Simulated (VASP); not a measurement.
HgS:

```
Hg S
1.0
     4.01578    0.00000    0.00000
    -2.00789    3.47777    0.00000
     0.00000    0.00000    9.23730
Hg S
3 3
Direct
  0.68853 0.00000 0.66667
  0.00000 0.68853 0.33333
  0.31147 0.31147 0.00000
  0.51736 0.00000 0.16667
  0.00000 0.51736 0.83333
  0.48264 0.48264 0.50000
```

This cell differs from its parent crystal: volume scaled by 0.985.

* Program: VASP 6.6.1
* Task: relaxation of the atoms
* Functional: LDA
* Potentials or basis: VASP PAW LDA potentials, release 64 (Hg, S)
* Cutoff: 450 eV
* k mesh: 6 × 6 × 2
* Occupations: gaussian, width 0.01 eV
* Spin: no spin polarisation

At the start: pressure 2.1 GPa; volume 21.50 Å³/atom.

**Question.** Where does the relaxation end?

**Answer.** Over 10 steps the energy falls by 2.7 meV/atom; space group P3_221 (No. 154, to 0.05 Å).

Step by step:
| step | energy change (eV) | largest force (eV/Å) | pressure (GPa) |
| --- | --- | --- | --- |
| 1 | 0.0000 | 0.2294 | 2.14 |
| 2 | -0.0065 | 0.1550 | 1.82 |
| 3 | -0.0126 | 0.0562 | 1.14 |
| 4 | -0.0126 | 0.0576 | 1.09 |
| 5 | -0.0133 | 0.0521 | 1.07 |
| 6 | -0.0149 | 0.0349 | 1.01 |
| 7 | -0.0163 | 0.0025 | 0.89 |
| 8 | -0.0163 | 0.0021 | 0.88 |
| 9 | -0.0163 | 0.0023 | 0.88 |
| 10 | -0.0163 | 0.0008 | 0.86 |

Final structure:
```
Hg S
1.0
     4.01578    0.00000    0.00000
    -2.00789    3.47777    0.00000
     0.00000    0.00000    9.23730
Hg S
3 3
Direct
  0.67615 0.00000 0.66667
  0.00000 0.67615 0.33333
  0.32385 0.32385 0.00000
  0.52802 0.00000 0.16667
  0.00000 0.52802 0.83333
  0.47198 0.47198 0.50000
```

Caveat: the cell differs from its parent crystal (volume scaled by 0.985).

Cost: the LDA relaxation behind this (6 atoms in its input) needed 2.2 min (wall time) on one MPI rank of AMD EPYC 9R45 (Zen 5). Command: `mpirun -np 1 vasp_std > vasp.out`. The host was shared with other jobs.
